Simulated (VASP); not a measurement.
The system is Ir2Rh3.

```
Ir Rh
1.0
     2.73521    0.00000    0.00000
    -1.36761    2.36876    0.00000
     0.00000    0.00000   22.02769
Ir Rh
4 6
Direct
  0.33333 0.66667 0.64973
  0.33333 0.66667 0.85027
  0.66667 0.33333 0.14973
  0.66667 0.33333 0.35027
  0.33333 0.66667 0.05038
  0.33333 0.66667 0.25000
  0.33333 0.66667 0.44962
  0.66667 0.33333 0.55037
  0.66667 0.33333 0.75000
  0.66667 0.33333 0.94963
```

Base run:

| Item | Value |
| --- | --- |
| Program | VASP 6.6.1 |
| Functional | r2SCAN |
| Potentials or basis | VASP PAW PBE potentials, release 64 (Ir, Rh_pv) |
| Cutoff | 520 eV |
| k mesh | 18 × 18 × 2 |
| Occupations | gaussian, width 0.1 eV |
| Spin | no spin polarisation |

Its results: band gap on the k mesh zero (bands 63 and 64 overlap by 2.25 eV); pressure -5.1 GPa; largest force 0.007 eV/Å.

Task: The run is repeated on the same cell with these changes: functional from r2SCAN to PBEsol; further incar settings from ALGO = Normal; EDIFF = 1e-06; NBANDS = 74 to ALGO = Fast; EDIFF = 1e-06; NBANDS = 74. What comes out?

Result: Band gap on the k mesh zero (bands 63 and 64 overlap by 2.19 eV); pressure -10.5 GPa; largest force 0.003 eV/Å.

Caveats: the cell stands under tension; the PAW data sets were made with another functional, which shifts forces and pressure a little; spin-orbit coupling is left out, which moves the levels of the heavy elements; the highest band is partly filled, so the run has too few bands (at least some runs).

Wall time of the runs with 10 atoms in the input: r2SCAN single point, 17 min on 2 MPI ranks of Intel Xeon 6975P-C (Granite Rapids); PBEsol single point, 30 min on one MPI rank of Intel Xeon 8259CL. Launch command of the longer: `mpirun -np 1 vasp_std > vasp.out`. This isn't a like-for-like benchmark. The hosts were shared with other jobs.
